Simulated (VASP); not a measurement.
# Si3B (Pnma) in VASP: single point with PBE

Aim: the single point of Si3B with PBE.

All numbers are computed with VASP 6.6.1; they aren't measurements. Logs are shortened: lines on timing, memory, paths and dates and some standing lists are left out, and cuts for length are marked.

## 1. The cell of the first run

It takes space group Pnma (No. 62, orthorhombic). Conventional cell: a = 6.202 Å, b = 6.793 Å, c = 4.947 Å, α = 90.00°, β = 90.00°, γ = 90.00°. Within 2.8 Å of Si (site symmetry m) lie 1 B at 2.05 Å and 6 Si at 2.55 to 2.78 Å. Within 2.8 Å of Si (site symmetry 1) lie 2 B at 2.12 to 2.14 Å and 6 Si at 2.53 to 2.78 Å. Within 2.7 Å of B (site symmetry m) lie 5 Si at 2.05 to 2.14 Å.

## 2. Single point, PBE

INCAR reads:

```
ALGO     = Normal         # electronic algorithm
EDIFF    = 1E-6           # SCF threshold, eV
ENCUT    = 500            # plane-wave cutoff, eV
GGA      = PE             # functional
GGA_COMPAT= False        
ISIF     = 2              # what is computed and relaxed
ISMEAR   = 0              # smearing method
LASPH    = True           # aspherical terms in the spheres
LCHARG   = True           # write CHGCAR
LELF     = True           # ELF
LREAL    = False          # projectors in reciprocal space
LVHAR    = True         
LWAVE    = False          # write WAVECAR
NBANDS   = 44             # bands
NELM     = 120            # most SCF steps
PREC     = Accurate       # precision mode
SIGMA    = 0.2            # smearing width, eV
```

KPOINTS reads:

```
k-points
0
Gamma
  3 2 3
```

POSCAR reads:

```
Si3B
1.0
    6.2019979671      0.0000000000      0.0000000000
    0.0000000000      6.7927142459      0.0000000000
    0.0000000000      0.0000000000      4.9472559853
Si B
12 4
Direct
    1.0161074057      0.7500000000      0.2158952775
    0.5161074057      0.7500000000      0.2841047225
    0.7086555979      0.5634957065      0.6801155779
    0.2086555979      0.9365042935      0.8198844221
    0.2086555979      0.5634957065      0.8198844221
    0.7086555979      0.9365042935      0.6801155779
   -0.0161074057      0.2500000000      0.7841047225
    0.4838925943      0.2500000000      0.7158952775
    0.2913444021      0.0634957065      0.3198844221
    0.7913444021      0.0634957065      0.1801155779
    0.7913444021      0.4365042935      0.1801155779
    0.2913444021      0.4365042935      0.3198844221
   -0.0172735961      0.7500000000      0.6274791912
    0.4827264039      0.7500000000      0.8725208088
    1.0172735961      0.2500000000      0.3725208088
    0.5172735961      0.2500000000      0.1274791912
```

Potentials or basis: VASP PAW PBE potentials, release 64 (Si, B).

On the command line:

```console
$ cat potpaw_PBE.64/Si/POTCAR potpaw_PBE.64/B/POTCAR > POTCAR
$ mpirun -np 1 vasp_std > vasp.out
```

OUTCAR:

```text
EDIFF = 1E-6
   ENCUT = 500
   GGA = PE
   ISIF = 2
   ISMEAR = 0
   LASPH = True
   LREAL = False
   NELM = 120
   PREC = Accurate

 ion  position               nearest neighbor table
   1  0.016  0.750  0.216-  13 2.05  11 2.55  10 2.55   5 2.62   4 2.62  12 2.78   9 2.78   2 3.12
                             2 3.12
   2  0.516  0.750  0.284-  14 2.05  12 2.55   9 2.55   6 2.62   3 2.62  10 2.78  11 2.78   1 3.12
                             1 3.12
   3  0.709  0.563  0.680-  14 2.12  13 2.14   6 2.53   8 2.55   2 2.62  11 2.67  11 2.67   7 2.78

   4  0.209  0.937  0.820-  13 2.12  14 2.14   5 2.53   7 2.55   1 2.62   9 2.67   9 2.67   8 2.78

   5  0.209  0.563  0.820-  13 2.12  14 2.14   4 2.53   7 2.55   1 2.62  12 2.67  12 2.67   8 2.78

   6  0.709  0.937  0.680-  14 2.12  13 2.14   3 2.53   8 2.55   2 2.62  10 2.67  10 2.67   7 2.78

   7  0.984  0.250  0.784-  15 2.05   5 2.55   4 2.55  11 2.62  10 2.62   6 2.78   3 2.78   8 3.12
                             8 3.12
   8  0.484  0.250  0.716-  16 2.05   6 2.55   3 2.55  12 2.62   9 2.62   4 2.78   5 2.78   7 3.12
                             7 3.12
   9  0.291  0.063  0.320-  16 2.12  15 2.14  12 2.53   2 2.55   8 2.62   4 2.67   4 2.67   1 2.78

  10  0.791  0.063  0.180-  15 2.12  16 2.14  11 2.53   1 2.55   7 2.62   6 2.67   6 2.67   2 2.78

  11  0.791  0.437  0.180-  15 2.12  16 2.14  10 2.53   1 2.55   7 2.62   3 2.67   3 2.67   2 2.78

  12  0.291  0.437  0.320-  16 2.12  15 2.14   9 2.53   2 2.55   8 2.62   5 2.67   5 2.67   1 2.78

  13  0.983  0.750  0.627-   1 2.05   4 2.12   5 2.12   3 2.14   6 2.14
  14  0.483  0.750  0.873-   2 2.05   3 2.12   6 2.12   5 2.14   4 2.14
  15  0.017  0.250  0.373-   7 2.05  10 2.12  11 2.12   9 2.14  12 2.14
  16  0.517  0.250  0.127-   8 2.05   9 2.12  12 2.12  11 2.14  10 2.14

  LATTYP: Found a simple orthorhombic cell.
 ALAT       =     4.9472559853
 B/A-ratio  =     1.2536238241
 C/A-ratio  =     1.3730266366

  Lattice vectors:

 A1 = (   0.0000000000,   0.0000000000,   4.9472559853)
 A2 = (   6.2019979671,   0.0000000000,   0.0000000000)
 A3 = (   0.0000000000,   6.7927142459,   0.0000000000)

Analysis of symmetry for initial positions (statically):
=====================================================================
 Subroutine PRICEL returns:
 Original cell was already a primitive cell.

 Routine SETGRP: Setting up the symmetry group for a
 simple orthorhombic supercell.

 Subroutine GETGRP returns: Found  8 space group operations
 (whereof  2 operations were pure point group operations)
 out of a pool of  8 trial point group operations.

The static configuration has the point symmetry S_2 .
 The point group associated with its full space group is D_2h.

Analysis of symmetry for dynamics (positions and initial velocities):
=====================================================================
 Subroutine PRICEL returns:
 Original cell was already a primitive cell.

 Routine SETGRP: Setting up the symmetry group for a
 simple orthorhombic supercell.

 Subroutine GETGRP returns: Found  8 space group operations
 (whereof  2 operations were pure point group operations)
 out of a pool of  8 trial point group operations.

The dynamic configuration has the point symmetry S_2 .
 The point group associated with its full space group is D_2h.

 Subroutine INISYM returns: Found  8 space group operations
 (whereof  2 operations are pure point group operations),
 and found     1 'primitive' translations

----------------------------------------------------------------------------------------

                                     Primitive cell

  volume of cell :     208.4200

  direct lattice vectors                    reciprocal lattice vectors
     6.201997967  0.000000000  0.000000000     0.161238363  0.000000000  0.000000000
     0.000000000  6.792714246  0.000000000     0.000000000  0.147216556  0.000000000
     0.000000000  0.000000000  4.947255985     0.000000000  0.000000000  0.202132253

  length of vectors
     6.201997967  6.792714246  4.947255985     0.161238363  0.147216556  0.202132253

  position of ions in fractional coordinates (direct lattice)
     0.016107406  0.750000000  0.215895278
     0.516107406  0.750000000  0.284104722
     0.708655598  0.563495706  0.680115578
     0.208655598  0.936504294  0.819884422
     0.208655598  0.563495706  0.819884422
     0.708655598  0.936504294  0.680115578
[... 8 lines left out ...]
     0.017273596  0.250000000  0.372520809
     0.517273596  0.250000000  0.127479191

  ion indices of the primitive-cell ions
   primitive index   ion index
                 1           1
                 2           2
                 3           3
                 4           4
                 5           5
                 6           6
[... 8 lines left out ...]
                15          15
                16          16

----------------------------------------------------------------------------------------

 KPOINTS: k-points

Automatic generation of k-mesh.
 Grid dimensions read from file:
 generate k-points for:    3    2    3

 Generating k-lattice:

  Cartesian coordinates                     Fractional coordinates (reciprocal lattice)
     0.053746121  0.000000000  0.000000000     0.333333333  0.000000000  0.000000000
     0.000000000  0.073608278  0.000000000     0.000000000  0.500000000  0.000000000
     0.000000000  0.000000000  0.067377418     0.000000000  0.000000000  0.333333333

  Length of vectors
     0.053746121  0.073608278  0.067377418

  Shift w.r.t. Gamma in fractional coordinates (k-lattice)
     0.000000000  0.000000000  0.000000000

 Subroutine IBZKPT returns following result:
 ===========================================

 Found      8 irreducible k-points:

 Following reciprocal coordinates:
            Coordinates               Weight
  0.000000  0.000000  0.000000      1.000000
  0.333333  0.000000  0.000000      2.000000
  0.000000  0.500000  0.000000      1.000000
  0.333333  0.500000  0.000000      2.000000
  0.000000  0.000000  0.333333      2.000000
  0.333333  0.000000  0.333333      4.000000
  0.000000  0.500000  0.333333      2.000000
  0.333333  0.500000  0.333333      4.000000
   k-points           NKPTS =      8   k-points in BZ     NKDIM =      8   number of bands    NBANDS=     44
   number of dos      NEDOS =    301   number of ions     NIONS =     16
   total plane-waves  NPLWV =  86400
   dimension x,y,z NGX =    48 NGY =   50 NGZ =   36
   dimension x,y,z NGXF=    96 NGYF=  100 NGZF=   72
   ions per type =              12   4
   NGX,Y,Z   is equivalent  to a cutoff of  12.87, 12.24, 12.10 a.u.
   NGXF,Y,Z  is equivalent  to a cutoff of  25.73, 24.47, 24.19 a.u.
 SYSTEM =  unknown system
   PREC   = accura    normal or accurate (medium, high low for compatibility)
   ISTART =      0    job   : 0-new  1-cont  2-samecut
   ICHARG =      2    charge: 1-file 2-atom 10-const
   ISPIN  =      1    spin polarized calculation?
   LNONCOLLINEAR =      F non collinear calculations
   LSORBIT =      F    spin-orbit coupling
   LASPH  =      T    aspherical Exc in radial PAW
   ENCUT  =  500.0 eV  36.75 Ry    6.06 a.u.  11.31 12.38  9.02*2*pi/ulx,y,z
   NELM   =    120;   NELMIN=  2; NELMDL= -5     # of ELM steps
   EDIFF  = 0.1E-05   stopping-criterion for ELM
   LREAL  =      F    real-space projection
   EDIFFG = 0.1E-04   stopping-criterion for IOM
   NSW    =      0    number of steps for IOM
   IBRION =     -1    ionic relax: 0-MD 1-quasi-New 2-CG
   NFREE  =      0    steps in history (QN), initial steepest desc. (CG)
   ISIF   =      2    stress and relaxation
   ISYM   =      2    0-nonsym 1-usesym 2-fastsym
   POTIM  = 0.5000    time-step for ionic-motion
   TEBEG  =    0.0;   TEEND  =   0.0 temperature during run
   PSTRESS=    0.0 pullay stress
   NELECT =      60.0000    total number of electrons
   NUPDOWN=      -1.0000    fix difference up-down
   EMIN   =  10.00;   EMAX   =-10.00  energy-range for DOS
   EFERMI =   0.00;   METHOD = LEGACY
   ISMEAR =     0;   SIGMA  =   0.20  broadening in eV -4-tet -1-fermi 0-gaus
   EFERMI_NEDOS =   21; number of points for ismear=-14 and -15
   IALGO  =     38    algorithm
   IMIX   =      4    mixing-type and parameters
     AMIX     =   0.40;   BMIX     =  1.00
     AMIX_MAG =   1.60;   BMIX_MAG =  1.00
  volume/ion in A,a.u.               =      13.03        87.91
  Fermi-wavevector in a.u.,A,eV,Ry     =   1.080966  2.042730 15.898245  1.168488
  Thomas-Fermi vector in A             =   2.216971
   LORBIT       =      0    0 simple, 1 ext, 2 COOP (PROOUT), +10 PAW based schemes
   GGA     = PE    functional components
   LHFCALC =     F    Hartree Fock is set to
   AEXX    =    0.0000 exact exchange contribution
   IVDW    =     0    specifies the selected vdW correction
   LEPSILON=     F    determine dielectric tensor
   LRPA    =     F    only Hartree local field effects (RPA)
 non-spin polarized calculation
 Gauss-broadening in eV      SIGMA  =   0.20
  energy-cutoff  :      500.00
  volume of cell :      208.42
 maximum number of plane-waves:      5300
 NGX is ok and might be reduce to    48

 number of electron      59.9999998 magnetization

 Free energy of the ion-electron system (eV)
  ---------------------------------------------------
  ext. energy  EPLUGINS =         0.00000000
  ---------------------------------------------------
  free energy    TOTEN  =       -84.82025228 eV

  energy without entropy =      -84.72906211  energy(sigma->0) =      -84.77465719

 E-fermi :   8.8528     XC(G=0): -11.0976

 val. band max:        8.8368568045   @ k =   0.0000   0.0000   0.0000
 cond. band min:       8.8590256082   @ k =   0.3333   0.0000   0.3333
 fundamental gap:      0.0221688037
 Fermi energy:         8.8527850911

 k-point     1 :       0.0000    0.0000    0.0000
  band No.  band energies     occupation
      1      -5.2543      2.00000
      2      -2.6970      2.00000
      3      -1.9603      2.00000
      4      -1.8526      2.00000
      5      -1.5809      2.00000
      6      -0.0578      2.00000
[... 34 lines left out ...]
     41      12.6058      0.00000
     42      12.6209      0.00000

 k-point     2 :       0.3333    0.0000    0.0000
  band No.  band energies     occupation
      1      -4.8590      2.00000
      2      -3.6852      2.00000
      3      -2.3427      2.00000
      4      -1.4445      2.00000
      5      -1.3323      2.00000
      6      -0.2321      2.00000
[... 34 lines left out ...]
     41      12.6242      0.00000
     42      12.6762      0.00000

 k-point     3 :       0.0000    0.5000    0.0000
  band No.  band energies     occupation
      1      -4.5124      2.00000
      2      -4.5124      2.00000
      3      -1.3740      2.00000
      4      -1.3740      2.00000
      5      -0.7491      2.00000
      6      -0.7491      2.00000
[... 176 lines left out ...]
      3      -2.0833      2.00000
      4      -2.0833      2.00000
      5      -0.6910      2.00000
      6      -0.6910      2.00000
[... 34 lines left out ...]
     41      12.8119      0.00000
     42      12.8119      0.00000

 k-point     8 :       0.3333    0.5000    0.3333
  band No.  band energies     occupation
      1      -3.5471      2.00000
      2      -3.5471      2.00000
      3      -2.4904      2.00000
      4      -2.4904      2.00000
      5      -1.4261      2.00000
      6      -1.4261      2.00000
[... 34 lines left out ...]
     41      12.7486      0.00000
     42      12.7486      0.00000
 [bands above 42 left out]

------------------------ aborting loop because EDIFF is reached ----------------------------------------

  FORCE on cell =-STRESS in cart. coord.  units (eV):
  Direction    XX          YY          ZZ          XY          YZ          ZX
  --------------------------------------------------------------------------------------
  -------------------------------------------------------------------------------------
  Total        0.5871483     -0.1685547     -0.5475508      0.0000000      0.0000000     -0.0000000
  in kB        4.5135583     -1.2957231     -4.2091621      0.0000000      0.0000000     -0.0000000
  external PRESSURE =      -0.3304423 kB  Pullay stress =       0.0000000 kB

 VOLUME and BASIS-vectors are now :
 -----------------------------------------------------------------------------
  energy-cutoff  :      500.00
  volume of cell :      208.42
      direct lattice vectors                 reciprocal lattice vectors
     6.201997967  0.000000000  0.000000000     0.161238363  0.000000000  0.000000000
     0.000000000  6.792714246  0.000000000     0.000000000  0.147216556  0.000000000
     0.000000000  0.000000000  4.947255985     0.000000000  0.000000000  0.202132253

 POSITION                                       TOTAL-FORCE (eV/Angst)
 -----------------------------------------------------------------------------------
      0.09990      5.09454      1.06809        -0.002807     -0.000000     -0.017349
      3.20090      5.09454      1.40554        -0.002807     -0.000000      0.017349
      4.39508      3.82767      3.36471        -0.003694      0.051645      0.005656
      1.29408      6.36141      4.05618        -0.003694     -0.051645     -0.005656
      1.29408      3.82767      4.05618        -0.003694      0.051645     -0.005656
      4.39508      6.36141      3.36471        -0.003694     -0.051645      0.005656
[... 8 lines left out ...]
      0.10713      1.69818      1.84296        -0.046893     -0.000000     -0.044600
      3.20813      1.69818      0.63067        -0.046893     -0.000000      0.044600
 -----------------------------------------------------------------------------------
    total drift:                                0.000000      0.000000     -0.000000

  FREE ENERGIE OF THE ION-ELECTRON SYSTEM (eV)
  ---------------------------------------------------
  free  energy   TOTEN  =       -84.8202522791 eV

  energy  without entropy=      -84.7290621068  energy(sigma->0) =      -84.77465719
```

It took 49 s on 1 thread of Intel Xeon (Emerald Rapids), shared host; peak memory 0.29 GiB.

Results:

| Item | Value |
| --- | --- |
| Free energy | -84.8203 eV |
| Pressure | 0.0 GPa |
| Largest force | 0.065 eV/Å |
| Band gap on the k mesh | zero (bands 30 and 31 overlap by 0.54 eV) |

Forces on the atoms (eV/Å):
```
Si  -0.003  0.000 -0.017
Si  -0.003  0.000  0.017
Si  -0.004  0.052  0.006
Si  -0.004 -0.052 -0.006
Si  -0.004  0.052 -0.006
Si  -0.004 -0.052  0.006
Si   0.003  0.000  0.017
Si   0.003  0.000 -0.017
Si   0.004  0.052 -0.006
Si   0.004  0.052  0.006
Si   0.004 -0.052  0.006
Si   0.004 -0.052 -0.006
B    0.047  0.000  0.045
B    0.047  0.000 -0.045
B   -0.047  0.000 -0.045
B   -0.047  0.000  0.045
```

Stress tensor (GPa, compression positive):
```
 0.45  0.00  0.00
 0.00 -0.13  0.00
 0.00  0.00 -0.42
```

Caveat: the k points lie up to 0.46 Å⁻¹ apart, too coarse for converged energies and pressures of a metal.

The gap in the log of VASP goes by the Fermi energy; the results here count the filled bands.